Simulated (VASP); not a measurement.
# Mn (P6_3/mmc) in VASP: a series of runs

Runs on Mn. Level: PBEsol. Tasks: single point.

Program: VASP 6.6.1. These are calculated values, not measurements. Logs are shortened: lines on timing, memory, paths and dates and some standing lists are left out, and cuts for length are marked.

## (1) The cell of the first run

It takes space group P6_3/mmc (No. 194, hexagonal). Conventional cell: a = 2.409 Å, b = 2.409 Å, c = 4.147 Å, α = 90.00°, β = 90.00°, γ = 120.00°. Within 3.2 Å of Mn (site symmetry -6m2) lie 12 Mn at 2.41 to 2.50 Å.

## (2) Single point, PBEsol (strain -0.030 along x and y, +0.030 along z)

The input, INCAR:

```
SYSTEM = Mn
PREC     = Accurate       ! precision mode
ENCUT    = 520            ! plane-wave cutoff, eV
EDIFF    = 1E-7           ! SCF threshold, eV
ISMEAR   = 0              ! smearing method
SIGMA    = 0.15           ! smearing width, eV
LREAL    = .FALSE.        ! projectors in reciprocal space
LASPH    = .TRUE.         ! aspherical terms in the spheres
NELM     = 80             ! most SCF steps
ALGO     = Fast           ! electronic algorithm
ISIF     = 2              ! what is computed and relaxed
LWAVE    = .FALSE.        ! write WAVECAR
LCHARG   = .TRUE.         ! write CHGCAR
GGA      = PS             ! functional
LELF     = .TRUE.         ! ELF
LVHAR    = .TRUE.       
NBANDS   = 20             ! bands
```

The input, KPOINTS:

```
regular mesh
0
G
  21 21 12
  0 0 0
```

The input, POSCAR:

```
Mn
1.0
    2.4091363974      0.0000000000      0.0000000000
   -1.2045681987      2.0863733214      0.0000000000
    0.0000000000      0.0000000000      4.1469808500
Mn
2
Direct
    0.6666666667      0.3333333333      0.7500000000
    0.3333333333      0.6666666667      0.2500000000
```

Potentials or basis: VASP PAW PBE potentials, release 64 (Mn_pv).

Command:

```
> cat potpaw_PBE.64/Mn_pv/POTCAR > POTCAR
> mpirun -np 1 vasp_std > vasp.out
```

OUTCAR:

```text
SYSTEM = Mn
   PREC = Accurate
   ENCUT = 520
   EDIFF = 1E-7
   ISMEAR = 0
   LREAL = .FALSE.
   LASPH = .TRUE.
   NELM = 80
   ISIF = 2
   GGA = PS

 ion  position               nearest neighbor table
   1  0.667  0.333  0.750-   2 2.50   2 2.50   2 2.50   2 2.50   2 2.50   2 2.50
   2  0.333  0.667  0.250-   1 2.50   1 2.50   1 2.50   1 2.50   1 2.50   1 2.50

  LATTYP: Found a hexagonal cell.
 ALAT       =     2.4091363974
 C/A-ratio  =     1.7213557748

  Lattice vectors:

 A1 = (   2.4091363974,   0.0000000000,   0.0000000000)
 A2 = (  -1.2045681987,   2.0863733214,   0.0000000000)
 A3 = (   0.0000000000,   0.0000000000,   4.1469808500)

Analysis of symmetry for initial positions (statically):
=====================================================================
 Subroutine PRICEL returns:
 Original cell was already a primitive cell.

 Routine SETGRP: Setting up the symmetry group for a
 hexagonal supercell.

 Subroutine GETGRP returns: Found 24 space group operations
 (whereof 12 operations were pure point group operations)
 out of a pool of 24 trial point group operations.

The static configuration has the point symmetry D_3d.
 The point group associated with its full space group is D_6h.

Analysis of symmetry for dynamics (positions and initial velocities):
=====================================================================
 Subroutine PRICEL returns:
 Original cell was already a primitive cell.

 Routine SETGRP: Setting up the symmetry group for a
 hexagonal supercell.

 Subroutine GETGRP returns: Found 24 space group operations
 (whereof 12 operations were pure point group operations)
 out of a pool of 24 trial point group operations.

The dynamic configuration has the point symmetry D_3d.
 The point group associated with its full space group is D_6h.

 Subroutine INISYM returns: Found 24 space group operations
 (whereof 12 operations are pure point group operations),
 and found     1 'primitive' translations

----------------------------------------------------------------------------------------

                                     Primitive cell

  volume of cell :      20.8442

  direct lattice vectors                    reciprocal lattice vectors
     2.409136397  0.000000000  0.000000000     0.415086502  0.239650304  0.000000000
    -1.204568199  2.086373321  0.000000000     0.000000000  0.479300607  0.000000000
     0.000000000  0.000000000  4.146980850     0.000000000  0.000000000  0.241139286

  length of vectors
     2.409136397  2.409136397  4.146980850     0.479300607  0.479300607  0.241139286
[... 75 lines left out ...]
   ISPIN  =      1    spin polarized calculation?
   LNONCOLLINEAR =      F non collinear calculations
   LSORBIT =      F    spin-orbit coupling
   LASPH  =      T    aspherical Exc in radial PAW
   ENCUT  =  520.0 eV  38.22 Ry    6.18 a.u.   4.48  4.48  7.71*2*pi/ulx,y,z
   NELM   =     80;   NELMIN=  2; NELMDL= -5     # of ELM steps
   EDIFF  = 0.1E-06   stopping-criterion for ELM
   LREAL  =      F    real-space projection
   EDIFFG = 0.1E-05   stopping-criterion for IOM
   NSW    =      0    number of steps for IOM
   IBRION =     -1    ionic relax: 0-MD 1-quasi-New 2-CG
   NFREE  =      0    steps in history (QN), initial steepest desc. (CG)
   ISIF   =      2    stress and relaxation
   ISYM   =      2    0-nonsym 1-usesym 2-fastsym
   POTIM  = 0.5000    time-step for ionic-motion
   TEBEG  =    0.0;   TEEND  =   0.0 temperature during run
   PSTRESS=    0.0 pullay stress
   NELECT =      26.0000    total number of electrons
   NUPDOWN=      -1.0000    fix difference up-down
   EMIN   =  10.00;   EMAX   =-10.00  energy-range for DOS
   EFERMI =   0.00;   METHOD = LEGACY
   ISMEAR =     0;   SIGMA  =   0.15  broadening in eV -4-tet -1-fermi 0-gaus
   EFERMI_NEDOS =   21; number of points for ismear=-14 and -15
   IALGO  =     68    algorithm
   IMIX   =      4    mixing-type and parameters
     AMIX     =   0.40;   BMIX     =  1.00
     AMIX_MAG =   1.60;   BMIX_MAG =  1.00
  volume/ion in A,a.u.               =      10.42        70.33
  Fermi-wavevector in a.u.,A,eV,Ry     =   1.762263  3.330195 42.253872  3.105572
  Thomas-Fermi vector in A             =   2.830670
   LORBIT       =      0    0 simple, 1 ext, 2 COOP (PROOUT), +10 PAW based schemes
   GGA     = PS    functional components
   LHFCALC =     F    Hartree Fock is set to
   AEXX    =    0.0000 exact exchange contribution
   IVDW    =     0    specifies the selected vdW correction
   LEPSILON=     F    determine dielectric tensor
   LRPA    =     F    only Hartree local field effects (RPA)
 non-spin polarized calculation
 RMM-DIIS sequential band-by-band and
 Gauss-broadening in eV      SIGMA  =   0.15
  energy-cutoff  :      520.00
  volume of cell :       20.84
 maximum number of plane-waves:       592
 NGX is ok and might be reduce to    18
   NGX =  9   NGY =  9   NGZ = 15

 number of electron      25.9999992 magnetization

 Free energy of the ion-electron system (eV)
  ---------------------------------------------------
  ext. energy  EPLUGINS =         0.00000000
  ---------------------------------------------------
  free energy    TOTEN  =       -19.36172920 eV

  energy without entropy =      -19.33170512  energy(sigma->0) =      -19.34671716

 E-fermi :  10.6993     XC(G=0): -14.3745

 val. band max:       10.6986146989   @ k =   0.3810   0.0476   0.5000
 cond. band min:      10.7014137400   @ k =   0.3810   0.0952   0.2500
 fundamental gap:      0.0027990411
 Fermi energy:        10.6993275779

 k-point     1 :       0.0000    0.0000    0.0000
  band No.  band energies     occupation
      1     -37.5203      2.00000
      2     -36.7727      2.00000
      3     -36.7234      2.00000
      4     -36.7234      2.00000
      5     -36.6415      2.00000
      6     -36.6415      2.00000
[... 541 lines left out ...]
     19      19.5922      0.00000
     20      26.7988      0.00000

 [... further k-points ...]
[... 5 lines left out ...]
  --------------------------------------------------------------------------------------
  -------------------------------------------------------------------------------------
  Total        0.8285279      0.8285279     -2.4077471      0.0000000      0.0000000     -0.0000000
  in kB       63.6842869     63.6842869   -185.0699971      0.0000000      0.0000000     -0.0000000
  external PRESSURE =     -19.2338077 kB  Pullay stress =       0.0000000 kB

 VOLUME and BASIS-vectors are now :
 -----------------------------------------------------------------------------
  energy-cutoff  :      520.00
  volume of cell :       20.84
      direct lattice vectors                 reciprocal lattice vectors
     2.409136397  0.000000000  0.000000000     0.415086502  0.239650304  0.000000000
    -1.204568199  2.086373321  0.000000000     0.000000000  0.479300607  0.000000000
     0.000000000  0.000000000  4.146980850     0.000000000  0.000000000  0.241139286

 POSITION                                       TOTAL-FORCE (eV/Angst)
 -----------------------------------------------------------------------------------
      1.20457      0.69546      3.11024         0.000000     -0.000000      0.000000
     -0.00000      1.39092      1.03675        -0.000000      0.000000      0.000000
 -----------------------------------------------------------------------------------
    total drift:                               -0.000000      0.000000     -0.000000

  FREE ENERGIE OF THE ION-ELECTRON SYSTEM (eV)
  ---------------------------------------------------
  free  energy   TOTEN  =       -19.3617292031 eV

  energy  without entropy=      -19.3317051153  energy(sigma->0) =      -19.34671716
```

OSZICAR:

```text
N       E                     dE             d eps       ncg     rms          rms(c)
DAV:   1     0.244481106795E+03    0.24448E+03   -0.15754E+04 13596   0.185E+03
DAV:   2    -0.137459187312E+02   -0.25823E+03   -0.25017E+03 13496   0.459E+02
DAV:   3    -0.230224336926E+02   -0.92765E+01   -0.91926E+01 14328   0.103E+02
DAV:   4    -0.231144179517E+02   -0.91984E-01   -0.91975E-01 14520   0.101E+01
DAV:   5    -0.231162190958E+02   -0.18011E-02   -0.18011E-02 14600   0.143E+00    0.207E+01
RMM:   6    -0.194898314540E+02    0.36264E+01   -0.16011E+01 14145   0.415E+01    0.285E+00
RMM:   7    -0.193856728312E+02    0.10416E+00   -0.57925E-01 14351   0.840E+00    0.107E+00
RMM:   8    -0.193652106050E+02    0.20462E-01   -0.34985E-02 14444   0.178E+00    0.443E-01
RMM:   9    -0.193616373387E+02    0.35733E-02   -0.68448E-03 14622   0.107E+00    0.634E-02
RMM:  10    -0.193617514899E+02   -0.11415E-03   -0.13172E-03 16650   0.430E-01    0.494E-02
RMM:  11    -0.193617363837E+02    0.15106E-04   -0.94663E-05 14923   0.110E-01    0.175E-02
RMM:  12    -0.193617240099E+02    0.12374E-04   -0.21579E-05 14663   0.490E-02    0.572E-03
RMM:  13    -0.193617277720E+02   -0.37621E-05   -0.48980E-06 16243   0.223E-02    0.271E-03
RMM:  14    -0.193617291921E+02   -0.14201E-05   -0.11915E-06 13094   0.915E-03    0.715E-03
RMM:  15    -0.193617292031E+02   -0.10942E-07   -0.37561E-07 10827   0.620E-03
   1 F= -.19361729E+02 E0= -.19346717E+02  d E =-.300241E-01
```

stdout:

```text
POSCAR found type information on POSCAR Mn
 POSCAR found :  1 types and       2 ions
 scaLAPACK will be used
 -----------------------------------------------------------------------------
|                                                                             |
|                                                                             |
|     You enforced a specific xc type in the INCAR file but a different       |
|     I HOPE YOU KNOW WHAT YOU ARE DOING!                                     |
|                                                                             |
 -----------------------------------------------------------------------------

 LDA part: xc-table for (Slater+PW92), standard interpolation
 POSCAR, INCAR and KPOINTS ok, starting setup
 FFT: planning ... GRIDC
 FFT: planning ... GRID_SOFT
 FFT: planning ... GRID
 WAVECAR not read
 entering main loop
```

It took 1.8 min on 1 thread of Intel Xeon Platinum 8375C at 2.90GHz (Ice Lake), shared host; peak memory 0.22 GiB.

Results:

```yaml
Free_energy: -19.3617 eV
Pressure: -1.9 GPa
Band_gap_on_the_k_mesh: zero (band 13 reaches 11.68 eV, above the bottom of band 14 at 9.70 eV)
```

Stress tensor (GPa, compression positive):
```
  6.37   0.00   0.00
  0.00   6.37   0.00
  0.00   0.00 -18.51
```

Caveat: the cell differs from its parent crystal (strain -0.030 along x and y, +0.030 along z); the PAW data sets were made with another functional, which shifts forces and pressure a little; the run has no spin polarisation. Spin polarisation is off, so any magnetic state and its effect on volume and gap are missing.

## (3) Single point, PBEsol (strain +0.000 along x and y, -0.030 along z)

The input, INCAR:

```
  PREC = Accurate
  ENCUT = 520
  EDIFF = 1E-7
  ISMEAR = 0
  SIGMA = 0.15
  LREAL = F
  LASPH = T
  NELM = 100
  ALGO = Fast
  ISIF = 2
  LWAVE = F
  LCHARG = T
  GGA = PS
  LELF = T
  LVHAR = T
  NBANDS = 20
```

The input, KPOINTS:

```
regular mesh
0
Gamma
  21 21 12
```

The input, POSCAR:

```
Mn
1.0
    2.4836457705      0.0000000000      0.0000000000
   -1.2418228852      2.1509003313      0.0000000000
    0.0000000000      0.0000000000      3.9054091500
Mn
2
Direct
    0.6666666667      0.3333333333      0.7500000000
    0.3333333333      0.6666666667      0.2500000000
```

Potentials or basis: VASP PAW PBE potentials, release 64 (Mn_pv).

Command:

```
> cat potpaw_PBE.64/Mn_pv/POTCAR > POTCAR
> mpirun -np 1 vasp_std > vasp.out
```

Run time: 2.5 min. Hardware: 1 thread of Intel Xeon Platinum 8375C at 2.90GHz (Ice Lake), shared host; peak memory 0.22 GiB.

The run converged. Its results:

- Free energy: -19.4163 eV
- Pressure: -3.1 GPa
- Band gap on the k mesh: zero (band 13 reaches 11.64 eV, above the bottom of band 14 at 9.47 eV)

Stress tensor (GPa, compression positive):
```
-6.30  0.00  0.00
 0.00 -6.30  0.00
 0.00  0.00  3.23
```

Levels at points of the mesh, in eV from the Fermi level:
| k point | band 11 | band 12 | band 13 | band 14 | band 15 | band 16 |
| --- | --- | --- | --- | --- | --- | --- |
| (0.00, 0.00, 0.00) | -0.77 | -0.46 | -0.46 | -0.08 | -0.08 | 1.17 |
| (0.00, 0.00, 0.50) | -1.14 | -1.14 | -1.14 | -1.14 | 1.28 | 1.28 |

Caveat: the cell differs from its parent crystal (strain +0.000 along x and y, -0.030 along z); the PAW data sets were made with another functional, which shifts forces and pressure a little; the run has no spin polarisation. Spin polarisation is off, so any magnetic state and its effect on volume and gap are missing.
